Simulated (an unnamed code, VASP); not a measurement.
# AlN in VASP and in the unnamed code

```
Al N
1.0
     3.11950    0.00000    0.00000
    -1.55975    2.70157    0.00000
     0.00000    0.00000    4.94358
Al N
2 2
Direct
  0.33333 0.66667 0.00152
  0.66667 0.33333 0.50152
  0.33333 0.66667 0.38348
  0.66667 0.33333 0.88348
```

Alike in both runs: task relaxation of the atoms; functional LDA; k mesh 9 × 9 × 6; occupations gaussian, width 0.05 eV; no spin polarisation.

|  | VASP | unnamed code |
| --- | --- | --- |
| version | VASP 6.6.1 | unnamed code |
| potentials or method | VASP PAW LDA potentials, release 64 (Al, N), cutoff 520 eV | scalar-relativistic, plane waves, PAW |
| valence electrons in the cell | 16 | 16 |

```tsv
	VASP	unnamed code	unnamed code less VASP
gap on the k mesh at the Fermi level, each at its own relaxed structure (eV)	4.19	4.19	-0.006
```

LDA's correlation is that of Perdew and Zunger in VASP and of Perdew and Wang (1992) in the unnamed code. The unnamed code's warnings: stress scf threshold loose.

Cost of the runs:

- unnamed code: 9.6 s of wall time on 1 thread of an Intel Xeon Platinum 8259CL (Skylake/Cascade Lake), started by `dft run input.yaml --threads 1 --pin off --max-ram 2048MiB --backend cpu --events-out ev --progress --plain --runs-dir out`.

Each run was timed once on a shared host, so it is rough. The unnamed code's time covers its whole relaxation, of 4 steps. The unnamed code was a development build.
